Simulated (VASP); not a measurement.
Wanted: the native input for a VASP 6.6.1 run.

| Quantity | Value |
| --- | --- |
| Task | single point |
| Functional | PBE |
| Potentials or basis | VASP PAW PBE potentials, release 64 (B, P, O, Hf_pv, C) |
| Cutoff | 520 eV |
| k mesh | 12 × 12 × 1 |
| Occupations | gaussian, width 0.04 eV |
| Spin | no spin polarisation |
| Dipole correction | yes |
| Further INCAR settings | ALGO = Normal; EDIFF = 1e-06; NBANDS = 31; NELMDL = -8 |

The structure of Hf2BPCO2 (an interface model) lies in POSCAR:

```
Hf2BPCO2
1.0
    3.2273027290      0.0000000000      0.0000000000
   -1.6136513645      2.7949261490      0.0000000000
    0.0000000000      0.0000000000     22.7800000000
B P O Hf C
1 1 2 2 1
Direct
    0.3333333333      0.6666666667      0.3301535140
    0.6666666667      0.3333333333      0.3303214667
    0.0000000000      0.0000000000      0.4683482909
    0.3333333333      0.6666666667      0.6713997851
    0.3333333333      0.6666666667      0.5093127440
    0.0000000000      0.0000000000      0.6303111288
    0.6666666667      0.3333333333      0.5698106650
```

One way to write it, as run:

INCAR

```
SYSTEM = Hf2BPCO2
PREC = Accurate
ENCUT = 520
EDIFF = 1E-6
ISMEAR = 0
SIGMA = 0.04
LREAL = .False.
LASPH = .True.
NELM = 120
ALGO = Normal
ISIF = 2
LWAVE = .False.
LCHARG = .False.
LDIPOL = .True.
IDIPOL = 3
DIPOL = 0.5 0.5 0.501
GGA = PE
NBANDS = 31
GGA_COMPAT = .False.
NELMDL = -8
```

KPOINTS

```
Automatic mesh
0
Gamma
  12 12 1
  0 0 0
```

Potentials or basis: VASP PAW PBE potentials, release 64 (B, P, O, Hf_pv, C).

Run with:

```sh
$ cat potpaw_PBE.64/B/POTCAR potpaw_PBE.64/P/POTCAR potpaw_PBE.64/O/POTCAR potpaw_PBE.64/Hf_pv/POTCAR potpaw_PBE.64/C/POTCAR > POTCAR
$ mpirun -np 1 vasp_std > vasp.out
```

Results of the run:

```
Largest force          : 0.161 eV/Å
Band gap on the k mesh : 0.84 eV (least direct gap 0.86 eV)
```

Caveat: spin-orbit coupling is left out, which moves the levels of the heavy elements.

It took 4.5 min on 1 thread of Intel Xeon 8481C (shared host), peak memory 0.41 GiB.
